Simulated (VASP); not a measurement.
# MnO (Fm-3m) in VASP: further runs

MnO is run at these levels: PBEsol+U, PBEsol; tasks: density of states, single point, vibrations by perturbation theory.

All numbers are computed with VASP 6.6.1; they aren't measurements. Logs are shortened: lines on timing, memory, paths and dates and some standing lists are left out, and cuts for length are marked.

**1. The cell of the first run**

It takes space group Fm-3m (No. 225, cubic). The conventional cell has a = 4.448 Å, b = 4.448 Å, c = 4.448 Å, α = 90.00°, β = 90.00°, γ = 90.00°. Within 2.9 Å of Mn (site symmetry m-3m) lie 6 O at 2.22 Å. O (site symmetry m-3m) has 6 Mn at 2.22 Å within 2.9 Å.

**2. Density of states, PBEsol+U, collinear spin, ferromagnetic start**

The input, POSCAR:

```
MnO
1.0
    0.0000000000      2.2239077028      2.2239077028
    2.2239077028      0.0000000000      2.2239077028
    2.2239077028      2.2239077028      0.0000000000
Mn O
1 1
Direct
    0.0000000000      0.0000000000      0.0000000000
    0.5000000000      0.5000000000      0.5000000000
```

The input, INCAR.step1:

```
SYSTEM = MnO
ALGO = Normal
EDIFF = 1E-6
ENCUT = 520
GGA = PS
ISIF = 2
ISMEAR = -1
ISPIN = 2
LASPH = .TRUE.
LCHARG = .TRUE.
LDAU = .TRUE.
LDAUJ = 0 0
LDAUL = 2 -1
LDAUPRINT = 1
LDAUTYPE = 2
LDAUU = 8 0
LMAXMIX = 4
LREAL = .FALSE.
LWAVE = .FALSE.
MAGMOM = 4 0
NBANDS = 20
NELM = 150
PREC = Accurate
SIGMA = 0.05
```

The input, KPOINTS.step1:

```
k-points
0
G
  10 10 10
  0 0 0
```

The input, INCAR.step2:

```
SYSTEM = MnO
ALGO = Normal
EDIFF = 1E-6
ENCUT = 520
GGA = PS
ICHARG = 11
ISIF = 2
ISMEAR = -5
ISPIN = 2
LASPH = .TRUE.
LCHARG = .FALSE.
LDAU = .TRUE.
LDAUJ = 0 0
LDAUL = 2 -1
LDAUPRINT = 1
LDAUTYPE = 2
LDAUU = 8 0
LMAXMIX = 4
LORBIT = 11
LREAL = .FALSE.
LWAVE = .FALSE.
MAGMOM = 4 0
NBANDS = 20
NEDOS = 2001
NELM = 150
PREC = Accurate
SIGMA = 0.05
```

The input, KPOINTS.step2:

```
k-points
0
G
  15 15 15
  0 0 0
```

Potentials or basis: VASP PAW PBE potentials, release 64 (Mn_pv, O).

On the command line:

```console
$ cat potpaw_PBE.64/Mn_pv/POTCAR potpaw_PBE.64/O/POTCAR > POTCAR
$ cp INCAR.step1 INCAR
$ cp KPOINTS.step1 KPOINTS
$ mpirun -np 1 vasp_std > vasp.out
$ cp INCAR.step2 INCAR
$ cp KPOINTS.step2 KPOINTS
$ mpirun -np 1 vasp_std > vasp.out
```

OUTCAR:

```text
SYSTEM = MnO
   EDIFF = 1E-6
   ENCUT = 520
   GGA = PS
   ICHARG = 11
   ISIF = 2
   ISMEAR = -5
   ISPIN = 2
   LASPH = .TRUE.
   LORBIT = 11
   LREAL = .FALSE.
   NELM = 150
   PREC = Accurate

 ion  position               nearest neighbor table
   1  0.000  0.000  0.000-   2 2.22   2 2.22   2 2.22   2 2.22   2 2.22   2 2.22
   2  0.500  0.500  0.500-   1 2.22   1 2.22   1 2.22   1 2.22   1 2.22   1 2.22

  LATTYP: Found a face centered cubic cell.
 ALAT       =     4.4478154056

  Lattice vectors:

 A1 = (   0.0000000000,   2.2239077028,   2.2239077028)
 A2 = (   2.2239077028,   0.0000000000,   2.2239077028)
 A3 = (   2.2239077028,   2.2239077028,   0.0000000000)

Analysis of symmetry for initial positions (statically):
=====================================================================
 Subroutine PRICEL returns:
 Original cell was already a primitive cell.

 Routine SETGRP: Setting up the symmetry group for a
 face centered cubic supercell.

 Subroutine GETGRP returns: Found 48 space group operations
 (whereof 48 operations were pure point group operations)
 out of a pool of 48 trial point group operations.

The static configuration has the point symmetry O_h .

Analysis of symmetry for dynamics (positions and initial velocities):
=====================================================================
 Subroutine PRICEL returns:
 Original cell was already a primitive cell.

 Routine SETGRP: Setting up the symmetry group for a
 face centered cubic supercell.

 Subroutine GETGRP returns: Found 48 space group operations
 (whereof 48 operations were pure point group operations)
 out of a pool of 48 trial point group operations.

The dynamic configuration has the point symmetry O_h .

Analysis of structural, dynamic, and magnetic symmetry:
=====================================================================
 Subroutine PRICEL returns:
 Original cell was already a primitive cell.

 Routine SETGRP: Setting up the symmetry group for a
 face centered cubic supercell.

 Subroutine GETGRP returns: Found 48 space group operations
 (whereof 48 operations were pure point group operations)
 out of a pool of 48 trial point group operations.

The overall configuration has the point symmetry O_h .

 Subroutine INISYM returns: Found 48 space group operations
 (whereof 48 operations are pure point group operations),
 and found     1 'primitive' translations

----------------------------------------------------------------------------------------

                                     Primitive cell

  volume of cell :      21.9979

  direct lattice vectors                    reciprocal lattice vectors
     0.000000000  2.223907703  2.223907703    -0.224829474  0.224829474  0.224829474
     2.223907703  0.000000000  2.223907703     0.224829474 -0.224829474  0.224829474
     2.223907703  2.223907703  0.000000000     0.224829474  0.224829474 -0.224829474

  length of vectors
     3.145080435  3.145080435  3.145080435     0.389416073  0.389416073  0.389416073

  position of ions in fractional coordinates (direct lattice)
     0.000000000  0.000000000  0.000000000
     0.500000000  0.500000000  0.500000000

  ion indices of the primitive-cell ions
   primitive index   ion index
                 1           1
                 2           2

----------------------------------------------------------------------------------------

 KPOINTS: k-points

Automatic generation of k-mesh.
 Grid dimensions read from file:
 generate k-points for:   15   15   15

 Generating k-lattice:

  Cartesian coordinates                     Fractional coordinates (reciprocal lattice)
    -0.014988632  0.014988632  0.014988632     0.066666667  0.000000000  0.000000000
     0.014988632 -0.014988632  0.014988632     0.000000000  0.066666667  0.000000000
     0.014988632  0.014988632 -0.014988632     0.000000000  0.000000000  0.066666667

  Length of vectors
     0.025961072  0.025961072  0.025961072

  Shift w.r.t. Gamma in fractional coordinates (k-lattice)
     0.000000000  0.000000000  0.000000000

 TETIRR: Found    484 inequivalent tetrahedra from    20250

 Subroutine IBZKPT returns following result:
 ===========================================

 Found    120 irreducible k-points:

 Following reciprocal coordinates:
            Coordinates               Weight
  0.000000  0.000000  0.000000      1.000000
  0.066667  0.000000  0.000000      8.000000
  0.133333  0.000000  0.000000      8.000000
  0.200000  0.000000  0.000000      8.000000
  0.266667  0.000000  0.000000      8.000000
  0.333333  0.000000  0.000000      8.000000
[... 16 lines left out ...]
  0.133333  0.133333  0.000000      6.000000
  0.200000  0.133333  0.000000     24.000000
 [... further k-points ...]
   k-points           NKPTS =    120   k-points in BZ     NKDIM =    120   number of bands    NBANDS=     20
   number of dos      NEDOS =   2001   number of ions     NIONS =      2
   total plane-waves  NPLWV =  13824
   dimension x,y,z NGX =    24 NGY =   24 NGZ =   24
   dimension x,y,z NGXF=    48 NGYF=   48 NGZF=   48
   ions per type =               1   1
   NGX,Y,Z   is equivalent  to a cutoff of  12.69, 12.69, 12.69 a.u.
   NGXF,Y,Z  is equivalent  to a cutoff of  25.37, 25.37, 25.37 a.u.
 SYSTEM =  MnO
   PREC   = accura    normal or accurate (medium, high low for compatibility)
   ISTART =      0    job   : 0-new  1-cont  2-samecut
   ICHARG =     11    charge: 1-file 2-atom 10-const
   ISPIN  =      2    spin polarized calculation?
   LNONCOLLINEAR =      F non collinear calculations
   LSORBIT =      F    spin-orbit coupling
   LASPH  =      T    aspherical Exc in radial PAW
   ENCUT  =  520.0 eV  38.22 Ry    6.18 a.u.   5.85  5.85  5.85*2*pi/ulx,y,z
   NELM   =    150;   NELMIN=  2; NELMDL=  0     # of ELM steps
   EDIFF  = 0.1E-05   stopping-criterion for ELM
   LREAL  =      F    real-space projection
   EDIFFG = 0.1E-04   stopping-criterion for IOM
   NSW    =      0    number of steps for IOM
   IBRION =     -1    ionic relax: 0-MD 1-quasi-New 2-CG
   NFREE  =      0    steps in history (QN), initial steepest desc. (CG)
   ISIF   =      2    stress and relaxation
   ISYM   =      2    0-nonsym 1-usesym 2-fastsym
   POTIM  = 0.5000    time-step for ionic-motion
   TEBEG  =    0.0;   TEEND  =   0.0 temperature during run
   PSTRESS=    0.0 pullay stress
   NELECT =      19.0000    total number of electrons
   NUPDOWN=      -1.0000    fix difference up-down
   EMIN   =  10.00;   EMAX   =-10.00  energy-range for DOS
   EFERMI =   0.00;   METHOD = LEGACY
   ISMEAR =    -5;   SIGMA  =   0.05  broadening in eV -4-tet -1-fermi 0-gaus
   EFERMI_NEDOS =   21; number of points for ismear=-14 and -15
   IALGO  =     38    algorithm
   IMIX   =      4    mixing-type and parameters
     AMIX     =   0.40;   BMIX     =  1.00
     AMIX_MAG =   1.60;   BMIX_MAG =  1.00
  volume/ion in A,a.u.               =      11.00        74.22
  Fermi-wavevector in a.u.,A,eV,Ry     =   1.559071  2.946217 33.071721  2.430703
  Thomas-Fermi vector in A             =   2.662483
   LORBIT       =     11    0 simple, 1 ext, 2 COOP (PROOUT), +10 PAW based schemes
 LDA+U is selected, type is set to LDAUTYPE =  2
   angular momentum for each species LDAUL =     2   -1
   U (eV)           for each species LDAUU =   8.0  0.0
   J (eV)           for each species LDAUJ =   0.0  0.0
   GGA     = PS    functional components
   LHFCALC =     F    Hartree Fock is set to
   AEXX    =    0.0000 exact exchange contribution
   IVDW    =     0    specifies the selected vdW correction
   LEPSILON=     F    determine dielectric tensor
   LRPA    =     F    only Hartree local field effects (RPA)
 spin polarized calculation
 Fermi weights with tetrahedron method with Bloechl corrections
  energy-cutoff  :      520.00
  volume of cell :       22.00
 maximum number of plane-waves:       609

atom =   1  type =  1  l = 2

 onsite density matrix

spin component  1

  0.9510 -0.0000 -0.0000  0.0000 -0.0000
 -0.0000  0.9510  0.0000  0.0000  0.0000
 -0.0000  0.0000  0.9876  0.0000 -0.0000
  0.0000  0.0000  0.0000  0.9510 -0.0000
 -0.0000  0.0000 -0.0000 -0.0000  0.9876

spin component  2

  0.0139 -0.0000  0.0000 -0.0000 -0.0000
 -0.0000  0.0139 -0.0000 -0.0000 -0.0000
  0.0000 -0.0000  0.0553 -0.0000  0.0000
 -0.0000 -0.0000 -0.0000  0.0139 -0.0000
 -0.0000 -0.0000  0.0000 -0.0000  0.0553

 occupancies and eigenvectors

  o =  0.0139  v =  0.0000  0.0000  0.0000  0.0000  0.0000  0.0000 -0.1646 -0.0000  0.9864 -0.0000      0.0000  0.0000  0.0000  0.0000  0.0000  0.0000  0.0000  0.0000  0.0000  0.0000
  o =  0.0139  v =  0.0000  0.0000  0.0000  0.0000  0.0000 -0.0000 -0.9864 -0.0000 -0.1646 -0.0000      0.0000  0.0000  0.0000  0.0000  0.0000  0.0000  0.0000  0.0000  0.0000  0.0000
  o =  0.0139  v =  0.0000  0.0000  0.0000  0.0000  0.0000 -1.0000  0.0000  0.0000  0.0000 -0.0000      0.0000  0.0000  0.0000  0.0000  0.0000  0.0000  0.0000  0.0000  0.0000  0.0000
  o =  0.0553  v =  0.0000  0.0000  0.0000  0.0000  0.0000 -0.0000  0.0000 -0.0000 -0.0000  1.0000      0.0000  0.0000  0.0000  0.0000  0.0000  0.0000  0.0000  0.0000  0.0000  0.0000
  o =  0.0553  v =  0.0000  0.0000  0.0000  0.0000  0.0000  0.0000  0.0000  1.0000  0.0000  0.0000      0.0000  0.0000  0.0000  0.0000  0.0000  0.0000  0.0000  0.0000  0.0000  0.0000
  o =  0.9510  v =  0.0000  0.5193  0.0000  0.8546 -0.0000  0.0000  0.0000  0.0000  0.0000  0.0000      0.0000  0.0000  0.0000  0.0000  0.0000  0.0000  0.0000  0.0000  0.0000  0.0000
  o =  0.9510  v =  0.0000 -0.8546 -0.0000  0.5193  0.0000  0.0000  0.0000  0.0000  0.0000  0.0000      0.0000  0.0000  0.0000  0.0000  0.0000  0.0000  0.0000  0.0000  0.0000  0.0000
  o =  0.9510  v =  1.0000  0.0000  0.0000  0.0000  0.0000  0.0000  0.0000  0.0000  0.0000  0.0000      0.0000  0.0000  0.0000  0.0000  0.0000  0.0000  0.0000  0.0000  0.0000  0.0000
  o =  0.9876  v =  0.0000 -0.0000 -0.0000 -0.0000 -1.0000  0.0000  0.0000  0.0000  0.0000  0.0000      0.0000  0.0000  0.0000  0.0000  0.0000  0.0000  0.0000  0.0000  0.0000  0.0000
  o =  0.9876  v =  0.0000 -0.0000  1.0000 -0.0000 -0.0000  0.0000  0.0000  0.0000  0.0000  0.0000      0.0000  0.0000  0.0000  0.0000  0.0000  0.0000  0.0000  0.0000  0.0000  0.0000

 number of electron      18.9999991 magnetization       5.0000012

 Free energy of the ion-electron system (eV)
  ---------------------------------------------------
  ext. energy  EPLUGINS =         0.00000000
  ---------------------------------------------------
  free energy    TOTEN  =       -15.51071667 eV

  energy without entropy =      -15.51071667  energy(sigma->0) =      -15.51071667

 E-fermi :   6.0886     XC(G=0): -12.0108

 val. band max:        6.0702889879   @ k =   0.4667   0.0000   0.0000
 cond. band min:       6.9267824344   @ k =   0.0000   0.0000   0.0000
 fundamental gap:      0.8564934466
 Fermi energy:         6.0886264506

 spin component 1

 k-point     1 :       0.0000    0.0000    0.0000
  band No.  band energies     occupation
      1     -42.7989      1.00000
      2     -42.7989      1.00000
      3     -42.7989      1.00000
      4     -12.3949      1.00000
      5       0.8507      1.00000
      6       0.8507      1.00000
[... 541 lines left out ...]
     19      27.9449      0.00000
     20      29.7182      0.00000

 [... further k-points ...]

 spin component 2

 k-point     1 :       0.0000    0.0000    0.0000
  band No.  band energies     occupation
      1     -37.8119      1.00000
      2     -37.8119      1.00000
      3     -37.8119      1.00000
      4     -12.0913      1.00000
      5       4.3270      1.00000
      6       4.3270      1.00000
[... 541 lines left out ...]
     19      32.2402      0.00000
     20      33.3116      0.00000

 [... further k-points ...]

------------------------ aborting loop because EDIFF is reached ----------------------------------------

  FORCE on cell =-STRESS in cart. coord.  units (eV):
  Direction    XX          YY          ZZ          XY          YZ          ZX
  --------------------------------------------------------------------------------------
  -------------------------------------------------------------------------------------
  Total        0.4305498      0.4305498      0.4305498      0.0000000      0.0000000     -0.0000000
  in kB       31.3583829     31.3583829     31.3583829      0.0000000      0.0000000     -0.0000000
  external PRESSURE =      31.3583829 kB  Pullay stress =       0.0000000 kB

 VOLUME and BASIS-vectors are now :
 -----------------------------------------------------------------------------
  energy-cutoff  :      520.00
  volume of cell :       22.00
      direct lattice vectors                 reciprocal lattice vectors
     0.000000000  2.223907703  2.223907703    -0.224829474  0.224829474  0.224829474
     2.223907703  0.000000000  2.223907703     0.224829474 -0.224829474  0.224829474
     2.223907703  2.223907703  0.000000000     0.224829474  0.224829474 -0.224829474

 POSITION                                       TOTAL-FORCE (eV/Angst)
 -----------------------------------------------------------------------------------
      0.00000      0.00000      0.00000         0.000000      0.000000      0.000000
      2.22391      2.22391      2.22391         0.000000      0.000000      0.000000
 -----------------------------------------------------------------------------------
    total drift:                                0.000000     -0.000000     -0.000000

  FREE ENERGIE OF THE ION-ELECTRON SYSTEM (eV)
  ---------------------------------------------------
  free  energy   TOTEN  =       -15.5107166690 eV

  energy  without entropy=      -15.5107166690  energy(sigma->0) =      -15.51071667

 total charge

# of ion       s       p       d       tot
------------------------------------------
    1        0.213   6.191   4.960  11.364
    2        1.548   3.451   0.000   4.998
--------------------------------------------------
tot          1.761   9.641   4.960  16.363

 magnetization (x)

# of ion       s       p       d       tot
------------------------------------------
    1        0.031   0.027   4.664   4.722
    2        0.016   0.064   0.000   0.081
--------------------------------------------------
tot          0.047   0.092   4.664   4.803
```

It took 56 s on 1 thread of AMD EPYC 9R14 (Zen 4), shared host; peak memory 0.17 GiB.

Results:

- Net moment: 5.00 μB per cell
- Site moments: Mn +4.72; O +0.08 μB
- Valence electrons inside the program's atomic spheres: Mn 11.36; O 5.00

Levels at points of the mesh, in eV from the valence-band top:
Spin up:
```csv
k point,band 8,band 9,band 10,band 11,band 12,band 13,band 14,band 15,band 16,band 17
"(0.00, 0.00, 0.00)",-5.09,-5.09,-1.97,-1.97,-1.97,0.86,15.09,16.09,16.09,16.09
```
Spin down:
| k point | band 3 | band 4 | band 5 | band 6 | band 7 | band 8 | band 9 | band 10 | band 11 | band 12 |
| --- | --- | --- | --- | --- | --- | --- | --- | --- | --- | --- |
| (0.00, 0.00, 0.00) | -43.88 | -18.16 | -1.74 | -1.74 | -1.74 | 2.18 | 5.54 | 5.54 | 5.54 | 6.25 |

Eigenvalues of the final occupation matrices:
| site | spin | trace | eigenvalues |
| --- | --- | --- | --- |
| site 1 d | 1 | 4.83 | 0.95 0.95 0.95 0.99 0.99 |
| site 1 d | 2 | 0.15 | 0.01 0.01 0.01 0.06 0.06 |

Caveat: the PAW data sets were made with another functional, which shifts forces and pressure a little; a cell with one magnetic atom can't hold antiferromagnetic order, which such compounds often take.

**3. Single point, PBEsol+U, collinear spin, ferromagnetic start**

The input, INCAR:

```
SYSTEM = MnO
PREC     = Accurate       ! precision mode
ENCUT    = 520            ! plane-wave cutoff, eV
EDIFF    = 1E-7           ! SCF threshold, eV
ISMEAR   = -1             ! smearing method
SIGMA    = 0.05           ! smearing width, eV
LREAL    = .False.        ! projectors in reciprocal space
LASPH    = .True.         ! aspherical terms in the spheres
NELM     = 150            ! most SCF steps
ALGO     = Normal         ! electronic algorithm
ISIF     = 2              ! what is computed and relaxed
LWAVE    = .False.        ! write WAVECAR
LCHARG   = .False.        ! write CHGCAR
ISPIN    = 2              ! spin polarisation
MAGMOM   = 4 0            ! initial moments
LORBIT   = 11             ! projections on sites
LMAXMIX  = 4              ! l up to which the mixer works
LDAU     = .True.         ! DFT+U
LDAUTYPE = 2            
LDAUL    = 2 -1           ! shell
LDAUU    = 2 0            ! U, eV
LDAUJ    = 0 0          
LDAUPRINT= 1            
GGA      = PS             ! functional
NBANDS   = 20             ! bands
```

The input, KPOINTS:

```
Automatic mesh
0
Gamma
  10 10 10
  0 0 0
```

POSCAR is that of step 2.

Potentials or basis: VASP PAW PBE potentials, release 64 (Mn_pv, O).

On the command line:

```console
$ cat potpaw_PBE.64/Mn_pv/POTCAR potpaw_PBE.64/O/POTCAR > POTCAR
$ mpirun -np 1 vasp_std > vasp.out
```

Wall time 15 s (1 thread of Intel Xeon 6975P-C (Granite Rapids), shared host); peak memory 0.16 GiB.

The run converged. Its results:

```
Free energy                                           : -16.6636 eV
Pressure                                              : -0.3 GPa
Band gap on the k mesh                                : zero (filled and empty bands overlap)
Net moment                                            : 5.00 μB per cell
Site moments                                          : Mn +4.55; O +0.19 μB
Valence electrons inside the program's atomic spheres : Mn 11.35; O 4.97
```

Levels at points of the mesh, in eV from the Fermi level:
Spin up:
| k point | band 9 | band 10 | band 11 | band 12 | band 13 | band 14 | band 15 | band 16 |
| --- | --- | --- | --- | --- | --- | --- | --- | --- |
| (0.00, 0.00, 0.00) | -3.49 | -3.46 | -3.46 | -3.46 | -0.47 | 13.82 | 15.94 | 15.94 |
| (0.50, 0.00, 0.00) | -3.06 | -2.44 | -0.12 | -0.12 | 3.43 | 7.82 | 11.80 | 11.80 |
| (0.50, 0.50, 0.00) | -3.08 | -2.80 | -2.80 | -2.66 | 4.97 | 7.91 | 10.01 | 13.66 |
Spin down:
```
           k point  band 5  band 6  band 7  band 8  band 9  band 10
(0.00, 0.00, 0.00)   -3.04   -3.04   -3.04    0.93    1.79     1.79
(0.50, 0.00, 0.00)   -7.10   -4.40   -4.40    2.96    3.13     3.13
(0.50, 0.50, 0.00)   -6.19   -4.05   -4.05    0.02    3.04     3.18
```

Eigenvalues of the final occupation matrices:
```csv
site,spin,trace,eigenvalues
site 1 d,1,4.74,0.93 0.93 0.93 0.97 0.97
site 1 d,2,0.24,0.02 0.02 0.02 0.08 0.08
```

Caveat: the PAW data sets were made with another functional, which shifts forces and pressure a little; a cell with one magnetic atom can't hold antiferromagnetic order, which such compounds often take. The state reached can hang on the start; a lower one may exist.

(Continued in part 2 of 2.)
